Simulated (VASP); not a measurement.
# Si2Mo (I4/mmm) in VASP: notebook, part 2 of 2

VASP 6.6.1.

### 3 Single point, PBE

This run uses another cell than the first one, of 13.58 Å³/atom.

The input, INCAR:

```
  PREC = Accurate
  ENCUT = 520
  EDIFF = 1E-7
  ISMEAR = 0
  SIGMA = 0.1
  LREAL = False
  LASPH = True
  NELM = 60
  ALGO = Normal
  ISIF = 2
  LWAVE = False
  LCHARG = False
  GGA = PE
  NBANDS = 31
```

The input, KPOINTS:

```
regular mesh
0
Gamma
  12 12 6
```

The input, POSCAR:

```
Si2Mo
1.0
    3.2168473731      0.0000000000      0.0000000000
    0.0000000000      3.2168473731      0.0000000000
    0.0000000000      0.0000000000      7.8730199825
Si Mo
4 2
Direct
    0.0000000000      0.0000000000      0.3350991381
    0.5000000000      0.5000000000      0.1649008619
    0.5000000000      0.5000000000      0.8350991381
    0.0000000000      0.0000000000      0.6649008619
    0.0000000000      0.0000000000      0.0000000000
    0.5000000000      0.5000000000      0.5000000000
```

Potentials or basis: VASP PAW PBE potentials, release 64 (Si, Mo_sv).

Run with:

```console
cat potpaw_PBE.64/Si/POTCAR potpaw_PBE.64/Mo_sv/POTCAR > POTCAR
mpirun -np 1 vasp_std > vasp.out
```

OUTCAR:

```text
PREC = Accurate
   ENCUT = 520
   EDIFF = 1E-7
   ISMEAR = 0
   LREAL = False
   LASPH = True
   NELM = 60
   ISIF = 2
   GGA = PE

 ion  position               nearest neighbor table
   1  0.000  0.000  0.335-   4 2.60   6 2.62   6 2.62   6 2.62   6 2.62   5 2.64   2 2.64   2 2.64
                             2 2.64   2 2.64
   2  0.500  0.500  0.165-   3 2.60   5 2.62   5 2.62   5 2.62   5 2.62   6 2.64   1 2.64   1 2.64
                             1 2.64   1 2.64
   3  0.500  0.500  0.835-   2 2.60   5 2.62   5 2.62   5 2.62   5 2.62   6 2.64   4 2.64   4 2.64
                             4 2.64   4 2.64
   4  0.000  0.000  0.665-   1 2.60   6 2.62   6 2.62   6 2.62   6 2.62   5 2.64   3 2.64   3 2.64
                             3 2.64   3 2.64
   5  0.000  0.000  0.000-   2 2.62   3 2.62   2 2.62   3 2.62   2 2.62   3 2.62   2 2.62   3 2.62
                             1 2.64   4 2.64
   6  0.500  0.500  0.500-   1 2.62   4 2.62   1 2.62   4 2.62   1 2.62   4 2.62   1 2.62   4 2.62
                             3 2.64   2 2.64

  LATTYP: Found a simple tetragonal cell.
 ALAT       =     3.2168473731
 C/A-ratio  =     2.4474334867

  Lattice vectors:

 A1 = (   3.2168473731,   0.0000000000,   0.0000000000)
 A2 = (   0.0000000000,   3.2168473731,   0.0000000000)
 A3 = (   0.0000000000,   0.0000000000,   7.8730199825)

Analysis of symmetry for initial positions (statically):
=====================================================================
 Subroutine PRICEL returns following result:

  LATTYP: Found a body centered tetragonal cell.
 ALAT       =     3.2168473731
 C/A-ratio  =     2.4474334867

  Lattice vectors:

 A1 = (   1.6084236866,  -1.6084236866,  -3.9365099913)
 A2 = (  -1.6084236866,   1.6084236866,  -3.9365099912)
 A3 = (   1.6084236866,   1.6084236866,   3.9365099912)

   2 primitive cells build up your supercell.

 Routine SETGRP: Setting up the symmetry group for a
 simple tetragonal supercell.

 Subroutine GETGRP returns: Found 16 space group operations
[... 147 lines left out ...]
   IALGO  =     38    algorithm
   IMIX   =      4    mixing-type and parameters
     AMIX     =   0.40;   BMIX     =  1.00
     AMIX_MAG =   1.60;   BMIX_MAG =  1.00
  volume/ion in A,a.u.               =      13.58        91.63
  Fermi-wavevector in a.u.,A,eV,Ry     =   1.333189  2.519361 24.182889  1.777392
  Thomas-Fermi vector in A             =   2.462066
   LORBIT       =      0    0 simple, 1 ext, 2 COOP (PROOUT), +10 PAW based schemes
   GGA     = PE    functional components
   LHFCALC =     F    Hartree Fock is set to
   AEXX    =    0.0000 exact exchange contribution
   IVDW    =     0    specifies the selected vdW correction
   LEPSILON=     F    determine dielectric tensor
   LRPA    =     F    only Hartree local field effects (RPA)
 non-spin polarized calculation
 Gauss-broadening in eV      SIGMA  =   0.10
  energy-cutoff  :      520.00
  volume of cell :       81.47
 maximum number of plane-waves:      2236
 NGX is ok and might be reduce to    24

 number of electron      44.0000007 magnetization

 Free energy of the ion-electron system (eV)
  ---------------------------------------------------
  ext. energy  EPLUGINS =         0.00000000
  ---------------------------------------------------
  free energy    TOTEN  =       -46.52353758 eV

  energy without entropy =      -46.52081281  energy(sigma->0) =      -46.52217520

 E-fermi :  12.0905     XC(G=0): -12.3691

 val. band max:       12.0874360059   @ k =   0.0833   0.0000   0.3333
 cond. band min:      12.0954235746   @ k =   0.0833   0.0000   0.5000
 fundamental gap:      0.0079875686
 Fermi energy:        12.0905487352

 k-point     1 :       0.0000    0.0000    0.0000
  band No.  band energies     occupation
      1     -48.6593      2.00000
      2     -48.6588      2.00000
      3     -22.8262      2.00000
      4     -22.8035      2.00000
      5     -22.7343      2.00000
      6     -22.7343      2.00000
[... 805 lines left out ...]
     30      16.1008      0.00000
     31      17.3438      0.00000

 [... further k-points ...]
[... 5 lines left out ...]
  --------------------------------------------------------------------------------------
  -------------------------------------------------------------------------------------
  Total        0.0972400      0.0972400      0.0434323      0.0000000      0.0000000      0.0000000
  in kB        1.9122871      1.9122871      0.8541238      0.0000000      0.0000000      0.0000000
  external PRESSURE =       1.5595660 kB  Pullay stress =       0.0000000 kB

 VOLUME and BASIS-vectors are now :
 -----------------------------------------------------------------------------
  energy-cutoff  :      520.00
  volume of cell :       81.47
      direct lattice vectors                 reciprocal lattice vectors
     3.216847373  0.000000000  0.000000000     0.310863365  0.000000000  0.000000000
     0.000000000  3.216847373  0.000000000     0.000000000  0.310863365  0.000000000
     0.000000000  0.000000000  7.873019982     0.000000000  0.000000000  0.127016063

 POSITION                                       TOTAL-FORCE (eV/Angst)
 -----------------------------------------------------------------------------------
      0.00000      0.00000      2.63824         0.000000      0.000000      0.007574
      1.60842      1.60842      1.29827         0.000000     -0.000000     -0.007574
      1.60842      1.60842      6.57475        -0.000000     -0.000000      0.007574
      0.00000      0.00000      5.23478        -0.000000     -0.000000     -0.007574
      0.00000      0.00000      0.00000        -0.000000     -0.000000      0.000000
      1.60842      1.60842      3.93651         0.000000      0.000000     -0.000000
 -----------------------------------------------------------------------------------
    total drift:                                0.000000      0.000000     -0.000000

  FREE ENERGIE OF THE ION-ELECTRON SYSTEM (eV)
  ---------------------------------------------------
  free  energy   TOTEN  =       -46.5235375809 eV

  energy  without entropy=      -46.5208128109  energy(sigma->0) =      -46.52217520
```

It took 89 s on 1 thread of Intel Xeon 6975P-C (Granite Rapids), shared host; peak memory 0.33 GiB.

What came out:

- Free energy: -46.5235 eV
- Pressure: 0.2 GPa
- Largest force: 0.008 eV/Å
- Band gap on the k mesh: zero (bands 22 and 23 overlap by 0.84 eV)

Forces in eV/Å, atoms in the order of the input:
```
Si   0.000  0.000  0.008
Si   0.000  0.000 -0.008
Si   0.000  0.000  0.008
Si   0.000  0.000 -0.008
Mo   0.000  0.000  0.000
Mo   0.000  0.000  0.000
```

### 4 Single point, PBE (uniaxial strain along c: +1.5 %)

The input, INCAR:

```
PREC = Accurate
ENCUT = 520
EDIFF = 1E-6
ISMEAR = 0
SIGMA = 0.1
LREAL = False
LASPH = True
NELM = 100
ALGO = Normal
ISIF = 2
LWAVE = False
LCHARG = True
GGA = PE
LELF = True
LVHAR = True
NBANDS = 31
```

KPOINTS is that of step 3.

Changes to POSCAR since step 3:

```diff
@@ -2,5 +2,5 @@
 1.0
-    3.2168473731      0.0000000000      0.0000000000
-    0.0000000000      3.2168473731      0.0000000000
-    0.0000000000      0.0000000000      7.8730199825
+    3.2047841955      0.0000000000      0.0000000000
+    0.0000000000      3.2047841955      0.0000000000
+    0.0000000000      0.0000000000      7.9911152823
 Si Mo
```

Run with:

```console
cat potpaw_PBE.64/Si/POTCAR potpaw_PBE.64/Mo_sv/POTCAR > POTCAR
mpirun -np 1 vasp_std > vasp.out
```

Wall time 77 s (1 thread of Intel Xeon 6975P-C (Granite Rapids), shared host); peak memory 0.33 GiB.

It converged, with:

```yaml
Free_energy: -46.4978 eV
Pressure: -1.6 GPa
Largest_force: 0.048 eV/Å
Band_gap_on_the_k_mesh: zero (bands 22 and 23 overlap by 0.84 eV)
```

Forces on the atoms (eV/Å):
```
Si   0.000  0.000  0.048
Si   0.000  0.000 -0.048
Si   0.000  0.000  0.048
Si   0.000  0.000 -0.048
Mo   0.000  0.000  0.000
Mo   0.000  0.000  0.000
```

Stress tensor (GPa, compression positive):
```
 0.78  0.00  0.00
 0.00  0.78  0.00
 0.00  0.00 -6.25
```

Levels at points of the mesh, in eV from the Fermi level:
```tsv
k point	band 19	band 20	band 21	band 22	band 23	band 24	band 25	band 26
(0.00, 0.00, 0.00)	-0.66	-0.66	-0.45	-0.45	0.37	0.48	3.05	3.20
(0.50, 0.00, 0.00)	-2.47	-2.47	-0.68	-0.68	1.76	1.76	3.14	3.14
(0.50, 0.50, 0.00)	-3.16	-3.16	-1.27	-1.27	2.24	2.24	2.53	2.53
(0.00, 0.00, 0.50)	-2.04	-2.04	0.42	0.42	1.62	1.62	1.62	1.62
(0.50, 0.00, 0.50)	-2.52	-2.52	-0.52	-0.52	2.17	2.17	3.08	3.08
(0.50, 0.50, 0.50)	-2.17	-2.17	-2.17	-2.17	0.08	0.08	2.24	2.24
```

Caveat: the cell differs from its parent crystal (uniaxial strain along c: +1.5 %); the stress differs along the axes, from -6 to 1 GPa.

### 5 The runs side by side

| cell | gap on the mesh (eV) | pressure (GPa) | largest force (eV/Å) |
| --- | --- | --- | --- |
| a = 3.229, b = 3.229, c = 7.755 Å, 6 atoms | none | 2.2 | 0.03 |
| a = 3.217, b = 3.217, c = 7.873 Å, 6 atoms | none | 0.2 | 0.01 |
| a = 3.205, b = 3.205, c = 7.991 Å, 6 atoms | none | -1.6 | 0.05 |

Alike in all rows: task single point; level PBE; potentials or basis VASP PAW PBE potentials, release 64 (Si, Mo_sv); no spin polarisation; k mesh 12 × 12 × 6; cutoff (eV) 520; smearing gaussian 0.1 eV.

Caveats: the stress differs along the axes, from -0 to 7 GPa (at least some runs); the stress differs along the axes, from -6 to 1 GPa (at least some runs).

Absolute energies hang on the potentials; compare differences alone.

The gap in the log of VASP goes by the Fermi energy; the results here count the filled bands.